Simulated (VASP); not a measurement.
# Ni (Fd-3m) in VASP: a series of runs

The runs below take Ni through single point, relaxation of cell and atoms, with LDA.

Everything below comes from runs of VASP 6.6.1. Logs are shortened: lines on timing, memory, paths and dates and some standing lists are left out, and cuts for length are marked.

## Step 1: The cell of the first run

It takes space group Fd-3m (No. 227, cubic). Conventional cell: a = 5.001 Å, b = 5.001 Å, c = 5.001 Å, α = 90.00°, β = 90.00°, γ = 90.00°. Within 2.9 Å of Ni (site symmetry -43m) lie 4 Ni at 2.17 Å.

## Step 2: Single point, LDA (volume scaled by 1.04)

Contents of INCAR:

```
SYSTEM = Ni
ALGO = Normal ; EDIFF = 1E-6
ENCUT = 520 ; ISIF = 2
ISMEAR = -1 ; LASPH = .TRUE.
LCHARG = .FALSE. ; LREAL = .FALSE.
LWAVE = .FALSE. ; NBANDS = 17
NELM = 100 ; PREC = Accurate
SIGMA = 0.1
```

Contents of KPOINTS:

```
k-points
0
G
  12 12 12
  0 0 0
```

Contents of POSCAR:

```
Ni
1.0
    0.0000000000      2.5006340448      2.5006340448
    2.5006340448      0.0000000000      2.5006340448
    2.5006340448      2.5006340448      0.0000000000
Ni
2
Direct
    0.1250000000      0.1250000000      0.1250000000
    0.8750000000      0.8750000000      0.8750000000
```

Potentials or basis: VASP PAW LDA potentials, release 64 (Ni).

Command:

```console
cat potpaw_LDA.64/Ni/POTCAR > POTCAR
mpirun -np 1 vasp_std > vasp.out
```

OUTCAR:

```text
SYSTEM = Ni
   EDIFF = 1E-6
   ENCUT = 520
   ISIF = 2
   ISMEAR = -1
   LASPH = .TRUE.
   LREAL = .FALSE.
   NELM = 100
   PREC = Accurate

 ion  position               nearest neighbor table
   1  0.125  0.125  0.125-   2 2.17   2 2.17   2 2.17   2 2.17
   2  0.875  0.875  0.875-   1 2.17   1 2.17   1 2.17   1 2.17

  LATTYP: Found a face centered cubic cell.
 ALAT       =     5.0012680896

  Lattice vectors:

 A1 = (   0.0000000000,   2.5006340448,   2.5006340448)
 A2 = (   2.5006340448,   0.0000000000,   2.5006340448)
 A3 = (   2.5006340448,   2.5006340448,   0.0000000000)

Analysis of symmetry for initial positions (statically):
=====================================================================
 Subroutine PRICEL returns:
 Original cell was already a primitive cell.

 Routine SETGRP: Setting up the symmetry group for a
 face centered cubic supercell.

 Subroutine GETGRP returns: Found 48 space group operations
 (whereof 12 operations were pure point group operations)
 out of a pool of 48 trial point group operations.

The static configuration has the point symmetry D_3d.
 The point group associated with its full space group is O_h .

Analysis of symmetry for dynamics (positions and initial velocities):
=====================================================================
 Subroutine PRICEL returns:
 Original cell was already a primitive cell.

 Routine SETGRP: Setting up the symmetry group for a
 face centered cubic supercell.

 Subroutine GETGRP returns: Found 48 space group operations
 (whereof 12 operations were pure point group operations)
 out of a pool of 48 trial point group operations.

The dynamic configuration has the point symmetry D_3d.
 The point group associated with its full space group is O_h .

 Subroutine INISYM returns: Found 48 space group operations
 (whereof 12 operations are pure point group operations),
 and found     1 'primitive' translations

----------------------------------------------------------------------------------------

                                     Primitive cell

  volume of cell :      31.2738

  direct lattice vectors                    reciprocal lattice vectors
     0.000000000  2.500634045  2.500634045    -0.199949289  0.199949289  0.199949289
     2.500634045  0.000000000  2.500634045     0.199949289 -0.199949289  0.199949289
     2.500634045  2.500634045  0.000000000     0.199949289  0.199949289 -0.199949289

  length of vectors
     3.536430581  3.536430581  3.536430581     0.346322328  0.346322328  0.346322328

  position of ions in fractional coordinates (direct lattice)
     0.125000000  0.125000000  0.125000000
     0.875000000  0.875000000  0.875000000

[... 74 lines left out ...]
   ENCUT  =  520.0 eV  38.22 Ry    6.18 a.u.   6.58  6.58  6.58*2*pi/ulx,y,z
   NELM   =    100;   NELMIN=  2; NELMDL= -5     # of ELM steps
   EDIFF  = 0.1E-05   stopping-criterion for ELM
   LREAL  =      F    real-space projection
   EDIFFG = 0.1E-04   stopping-criterion for IOM
   NSW    =      0    number of steps for IOM
   IBRION =     -1    ionic relax: 0-MD 1-quasi-New 2-CG
   NFREE  =      0    steps in history (QN), initial steepest desc. (CG)
   ISIF   =      2    stress and relaxation
   ISYM   =      2    0-nonsym 1-usesym 2-fastsym
   POTIM  = 0.5000    time-step for ionic-motion
   TEBEG  =    0.0;   TEEND  =   0.0 temperature during run
   PSTRESS=    0.0 pullay stress
   NELECT =      20.0000    total number of electrons
   NUPDOWN=      -1.0000    fix difference up-down
   EMIN   =  10.00;   EMAX   =-10.00  energy-range for DOS
   EFERMI =   0.00;   METHOD = LEGACY
   ISMEAR =    -1;   SIGMA  =   0.10  broadening in eV -4-tet -1-fermi 0-gaus
   EFERMI_NEDOS =   21; number of points for ismear=-14 and -15
   IALGO  =     38    algorithm
   IMIX   =      4    mixing-type and parameters
     AMIX     =   0.40;   BMIX     =  1.00
     AMIX_MAG =   1.60;   BMIX_MAG =  1.00
  volume/ion in A,a.u.               =      15.64       105.52
  Fermi-wavevector in a.u.,A,eV,Ry     =   1.410451  2.665366 27.067052  1.989372
  Thomas-Fermi vector in A             =   2.532404
   LORBIT       =      0    0 simple, 1 ext, 2 COOP (PROOUT), +10 PAW based schemes
   GGA     = CA    functional components
   LHFCALC =     F    Hartree Fock is set to
   AEXX    =    0.0000 exact exchange contribution
   IVDW    =     0    specifies the selected vdW correction
   LEPSILON=     F    determine dielectric tensor
   LRPA    =     F    only Hartree local field effects (RPA)
 non-spin polarized calculation
  energy-cutoff  :      520.00
  volume of cell :       31.27
 maximum number of plane-waves:       872
 NGX is ok and might be reduce to    28
   NGX = 13   NGY = 13   NGZ = 13

 number of electron      19.9999997 magnetization

 Free energy of the ion-electron system (eV)
  ---------------------------------------------------
  ext. energy  EPLUGINS =         0.00000000
  ---------------------------------------------------
  free energy    TOTEN  =       -10.36699304 eV

  energy without entropy =      -10.16223785  energy(sigma->0) =      -10.26461544

 E-fermi :   4.7512     XC(G=0): -11.2962

 val. band max:        4.7493398023   @ k =  -0.3333   0.3333   0.0000
 cond. band min:       4.7556441223   @ k =  -0.3333   0.3333   0.1667
 fundamental gap:      0.0063043200
 Fermi energy:         4.7511871886

 k-point     1 :       0.0000    0.0000    0.0000
  band No.  band energies     occupation
      1      -1.8999      2.00000
      2       1.9629      2.00000
      3       1.9629      2.00000
      4       2.0240      2.00000
      5       2.0240      2.00000
      6       2.0240      2.00000
[... 457 lines left out ...]
      4       2.0069      2.00000
      5       2.3392      2.00000
      6       2.4892      2.00000
[... 9 lines left out ...]
     16      19.7342      0.00000
     17      20.6634      0.00000

 [... further k-points ...]
[... 5 lines left out ...]
  --------------------------------------------------------------------------------------
  -------------------------------------------------------------------------------------
  Total       -0.8603128     -0.8603128     -0.8603128      0.0000000      0.0000000      0.0000000
  in kB      -44.0744128    -44.0744128    -44.0744128      0.0000000      0.0000000      0.0000000
  external PRESSURE =     -44.0744128 kB  Pullay stress =       0.0000000 kB

 VOLUME and BASIS-vectors are now :
 -----------------------------------------------------------------------------
  energy-cutoff  :      520.00
  volume of cell :       31.27
      direct lattice vectors                 reciprocal lattice vectors
     0.000000000  2.500634045  2.500634045    -0.199949289  0.199949289  0.199949289
     2.500634045  0.000000000  2.500634045     0.199949289 -0.199949289  0.199949289
     2.500634045  2.500634045  0.000000000     0.199949289  0.199949289 -0.199949289

 POSITION                                       TOTAL-FORCE (eV/Angst)
 -----------------------------------------------------------------------------------
      0.62516      0.62516      0.62516        -0.000000      0.000000      0.000000
      4.37611      4.37611      4.37611         0.000000     -0.000000     -0.000000
 -----------------------------------------------------------------------------------
    total drift:                                0.000000      0.000000     -0.000000

  FREE ENERGIE OF THE ION-ELECTRON SYSTEM (eV)
  ---------------------------------------------------
  free  energy   TOTEN  =       -10.3669930358 eV

  energy  without entropy=      -10.1622378494  energy(sigma->0) =      -10.26461544
```

OSZICAR:

```text
N       E                     dE             d eps       ncg     rms          rms(c)
DAV:   1     0.923117895642E+02    0.92312E+02   -0.95445E+03  2464   0.156E+03
DAV:   2    -0.857714234551E+01   -0.10089E+03   -0.94347E+02  2457   0.245E+02
DAV:   3    -0.119336655494E+02   -0.33565E+01   -0.32839E+01  2692   0.606E+01
DAV:   4    -0.119731583811E+02   -0.39493E-01   -0.39478E-01  3071   0.588E+00
DAV:   5    -0.119741250870E+02   -0.96671E-03   -0.96668E-03  2861   0.838E-01    0.120E+01
DAV:   6    -0.117579128781E+02    0.21621E+00   -0.16526E+01  2837   0.734E+01    0.118E+01
DAV:   7    -0.103947404168E+02    0.13632E+01   -0.62238E+00  2851   0.367E+01    0.198E+00
DAV:   8    -0.103723786355E+02    0.22362E-01   -0.34239E-02  2686   0.150E+00    0.741E-01
DAV:   9    -0.103669672834E+02    0.54114E-02   -0.54304E-03  3634   0.990E-01    0.125E-01
DAV:  10    -0.103669902251E+02   -0.22942E-04   -0.23979E-04  2635   0.174E-01    0.335E-02
DAV:  11    -0.103669930991E+02   -0.28740E-05   -0.34549E-06  3073   0.162E-02    0.349E-03
DAV:  12    -0.103669930358E+02    0.63306E-07   -0.27220E-07  1395   0.825E-03
   1 F= -.10366993E+02 E0= -.10264615E+02  d E =-.204755E+00
```

stdout:

```text
POSCAR found type information on POSCAR Ni
 POSCAR found :  1 types and       2 ions
 scaLAPACK will be used
 LDA part: xc-table for (Slater(with rela. corr.)+CA(PZ))
 , standard interpolation
 POSCAR, INCAR and KPOINTS ok, starting setup
 FFT: planning ... GRIDC
 FFT: planning ... GRID_SOFT
 FFT: planning ... GRID
 WAVECAR not read
 entering main loop
```

Run time: 14 s. Hardware: 1 thread of Intel Xeon 6975P-C (Granite Rapids), shared host; peak memory 0.15 GiB.

Results:

```
Free energy            : -10.3670 eV
Pressure               : -4.4 GPa
Band gap on the k mesh : zero (band 10 reaches 4.83 eV, above the bottom of band 11 at 4.51 eV)
```

Levels at points of the mesh, in eV from the Fermi level:
```tsv
k point	band 6	band 7	band 8	band 9	band 10	band 11	band 12	band 13	band 14	band 15
(0.00, 0.00, 0.00)	-2.73	-1.17	-1.17	-1.17	-0.08	-0.08	12.39	12.39	12.39	12.90
(0.50, 0.00, 0.00)	-2.66	-1.38	-0.79	-0.79	-0.24	-0.24	0.97	9.03	9.03	12.69
(0.50, 0.50, 0.00)	-2.11	-1.38	-1.38	-0.10	-0.10	1.45	1.45	4.71	4.71	9.91
```

Caveat: the run has no spin polarisation. Spin polarisation is off, so any magnetic state and its effect on volume and gap are missing.

## Step 3: Single point, LDA (volume scaled by 1.08)

Contents of INCAR:

```
PREC = Accurate
ENCUT = 520
EDIFF = 1E-7
ISMEAR = -1
SIGMA = 0.1
LREAL = False
LASPH = True
NELM = 60
ALGO = Normal
ISIF = 2
LWAVE = False
LCHARG = True
GGA = CA
LELF = True
LVHAR = True
NBANDS = 17
```

Contents of KPOINTS:

```
Automatic mesh
0
Gamma
  12 12 12
```

Contents of POSCAR:

```
Ni
1.0
    0.0000000000      2.5322910010      2.5322910010
    2.5322910010      0.0000000000      2.5322910010
    2.5322910010      2.5322910010      0.0000000000
Ni
2
Direct
    0.1250000000      0.1250000000      0.1250000000
    0.8750000000      0.8750000000      0.8750000000
```

Potentials or basis: VASP PAW LDA potentials, release 64 (Ni).

Command:

```console
cat potpaw_LDA.64/Ni/POTCAR > POTCAR
mpirun -np 1 vasp_std > vasp.out
```

OUTCAR:

```text
PREC = Accurate
   ENCUT = 520
   EDIFF = 1E-7
   ISMEAR = -1
   LREAL = False
   LASPH = True
   NELM = 60
   ISIF = 2
   GGA = CA

 ion  position               nearest neighbor table
   1  0.125  0.125  0.125-   2 2.19   2 2.19   2 2.19   2 2.19
   2  0.875  0.875  0.875-   1 2.19   1 2.19   1 2.19   1 2.19

  LATTYP: Found a face centered cubic cell.
 ALAT       =     5.0645820020

  Lattice vectors:

 A1 = (   0.0000000000,   2.5322910010,   2.5322910010)
 A2 = (   2.5322910010,   0.0000000000,   2.5322910010)
 A3 = (   2.5322910010,   2.5322910010,   0.0000000000)

Analysis of symmetry for initial positions (statically):
=====================================================================
 Subroutine PRICEL returns:
 Original cell was already a primitive cell.

 Routine SETGRP: Setting up the symmetry group for a
 face centered cubic supercell.

 Subroutine GETGRP returns: Found 48 space group operations
 (whereof 12 operations were pure point group operations)
 out of a pool of 48 trial point group operations.

The static configuration has the point symmetry D_3d.
 The point group associated with its full space group is O_h .

Analysis of symmetry for dynamics (positions and initial velocities):
=====================================================================
 Subroutine PRICEL returns:
 Original cell was already a primitive cell.

 Routine SETGRP: Setting up the symmetry group for a
 face centered cubic supercell.

 Subroutine GETGRP returns: Found 48 space group operations
 (whereof 12 operations were pure point group operations)
 out of a pool of 48 trial point group operations.

The dynamic configuration has the point symmetry D_3d.
 The point group associated with its full space group is O_h .

 Subroutine INISYM returns: Found 48 space group operations
 (whereof 12 operations are pure point group operations),
 and found     1 'primitive' translations

[... 104 lines left out ...]
   PSTRESS=    0.0 pullay stress
   NELECT =      20.0000    total number of electrons
   NUPDOWN=      -1.0000    fix difference up-down
   EMIN   =  10.00;   EMAX   =-10.00  energy-range for DOS
   EFERMI =   0.00;   METHOD = LEGACY
   ISMEAR =    -1;   SIGMA  =   0.10  broadening in eV -4-tet -1-fermi 0-gaus
   EFERMI_NEDOS =   21; number of points for ismear=-14 and -15
   IALGO  =     38    algorithm
   IMIX   =      4    mixing-type and parameters
     AMIX     =   0.40;   BMIX     =  1.00
     AMIX_MAG =   1.60;   BMIX_MAG =  1.00
  volume/ion in A,a.u.               =      16.24       109.58
  Fermi-wavevector in a.u.,A,eV,Ry     =   1.392819  2.632045 26.394535  1.939944
  Thomas-Fermi vector in A             =   2.516525
   LORBIT       =      0    0 simple, 1 ext, 2 COOP (PROOUT), +10 PAW based schemes
   GGA     = CA    functional components
   LHFCALC =     F    Hartree Fock is set to
   AEXX    =    0.0000 exact exchange contribution
   IVDW    =     0    specifies the selected vdW correction
   LEPSILON=     F    determine dielectric tensor
   LRPA    =     F    only Hartree local field effects (RPA)
 non-spin polarized calculation
  energy-cutoff  :      520.00
  volume of cell :       32.48
 maximum number of plane-waves:       895
   NGX = 13   NGY = 13   NGZ = 13

 number of electron      19.9999978 magnetization

 Free energy of the ion-electron system (eV)
  ---------------------------------------------------
  ext. energy  EPLUGINS =         0.00000000
  ---------------------------------------------------
  free energy    TOTEN  =       -10.32109695 eV

  energy without entropy =      -10.11136877  energy(sigma->0) =      -10.21623286

 E-fermi :   4.3637     XC(G=0): -11.1023

 val. band max:        4.3567649386   @ k =  -0.3333   0.3333   0.0000
 cond. band min:       4.3659475959   @ k =  -0.3333   0.3333   0.1667
 fundamental gap:      0.0091826573
 Fermi energy:         4.3636849979

 k-point     1 :       0.0000    0.0000    0.0000
  band No.  band energies     occupation
      1      -2.0833      2.00000
      2       1.7220      2.00000
      3       1.7220      2.00000
      4       1.7661      2.00000
      5       1.7661      2.00000
      6       1.7661      2.00000
[... 457 lines left out ...]
      4       1.7621      2.00000
      5       2.0597      2.00000
      6       2.2174      2.00000
[... 9 lines left out ...]
     16      19.0294      0.00000
     17      19.8835      0.00000

 [... further k-points ...]
[... 5 lines left out ...]
  --------------------------------------------------------------------------------------
  -------------------------------------------------------------------------------------
  Total       -1.5662025     -1.5662025     -1.5662025      0.0000000      0.0000000      0.0000000
  in kB      -77.2658656    -77.2658656    -77.2658656      0.0000000      0.0000000      0.0000000
  external PRESSURE =     -77.2658656 kB  Pullay stress =       0.0000000 kB

 VOLUME and BASIS-vectors are now :
 -----------------------------------------------------------------------------
  energy-cutoff  :      520.00
  volume of cell :       32.48
      direct lattice vectors                 reciprocal lattice vectors
     0.000000000  2.532291001  2.532291001    -0.197449661  0.197449661  0.197449661
     2.532291001  0.000000000  2.532291001     0.197449661 -0.197449661  0.197449661
     2.532291001  2.532291001  0.000000000     0.197449661  0.197449661 -0.197449661

 POSITION                                       TOTAL-FORCE (eV/Angst)
 -----------------------------------------------------------------------------------
      0.63307      0.63307      0.63307        -0.000000      0.000000      0.000000
      4.43151      4.43151      4.43151         0.000000     -0.000000     -0.000000
 -----------------------------------------------------------------------------------
    total drift:                                0.000000      0.000000     -0.000000

  FREE ENERGIE OF THE ION-ELECTRON SYSTEM (eV)
  ---------------------------------------------------
  free  energy   TOTEN  =       -10.3210969465 eV

  energy  without entropy=      -10.1113687694  energy(sigma->0) =      -10.21623286
```

Run time: 15 s. Hardware: 1 thread of Intel Xeon 6975P-C (Granite Rapids), shared host; peak memory 0.16 GiB.

Results:

```yaml
Free_energy: -10.3211 eV
Pressure: -7.7 GPa
Band_gap_on_the_k_mesh: zero (band 10 reaches 4.44 eV, above the bottom of band 11 at 4.13 eV)
```

Caveat: the run has no spin polarisation.

## Step 4: Single point, LDA (volume scaled by 1.12)

Contents of INCAR:

```
PREC = Accurate
ENCUT = 520
EDIFF = 1E-6
ISMEAR = -1
SIGMA = 0.1
LREAL = F
LASPH = T
NELM = 100
ALGO = Normal
ISIF = 2
LWAVE = F
LCHARG = T
GGA = CA
LELF = T
LVHAR = T
NBANDS = 17
```

KPOINTS is that of step 3.

Contents of POSCAR:

```
Ni
1.0
    0.0000000000      2.5631756424      2.5631756424
    2.5631756424      0.0000000000      2.5631756424
    2.5631756424      2.5631756424      0.0000000000
Ni
2
Direct
    0.1250000000      0.1250000000      0.1250000000
    0.8750000000      0.8750000000      0.8750000000
```

Command:

```console
cat potpaw_LDA.64/Ni/POTCAR > POTCAR
mpirun -np 1 vasp_std > vasp.out
```

Run time: 15 s. Hardware: 1 thread of Intel Xeon 6975P-C (Granite Rapids), shared host; peak memory 0.16 GiB.

The run converged. Its results:

```yaml
Free_energy: -10.2529 eV
Pressure: -10.4 GPa
Band_gap_on_the_k_mesh: zero (band 10 reaches 4.07 eV, above the bottom of band 11 at 3.78 eV)
```

Levels at points of the mesh, in eV from the Fermi level:
| k point | band 7 | band 8 | band 9 | band 10 | band 11 | band 12 | band 13 | band 14 |
| --- | --- | --- | --- | --- | --- | --- | --- | --- |
| (0.00, 0.00, 0.00) | -1.05 | -1.05 | -1.05 | -0.08 | -0.08 | 11.72 | 11.72 | 11.72 |
| (0.50, 0.00, 0.00) | -1.19 | -0.71 | -0.71 | -0.23 | -0.23 | 0.87 | 8.57 | 8.57 |
| (0.50, 0.50, 0.00) | -1.24 | -1.24 | -0.10 | -0.10 | 1.35 | 1.35 | 4.58 | 4.58 |

Caveat: the run has no spin polarisation. Spin polarisation is off, so any magnetic state and its effect on volume and gap are missing.

[end of part 1 of 2]
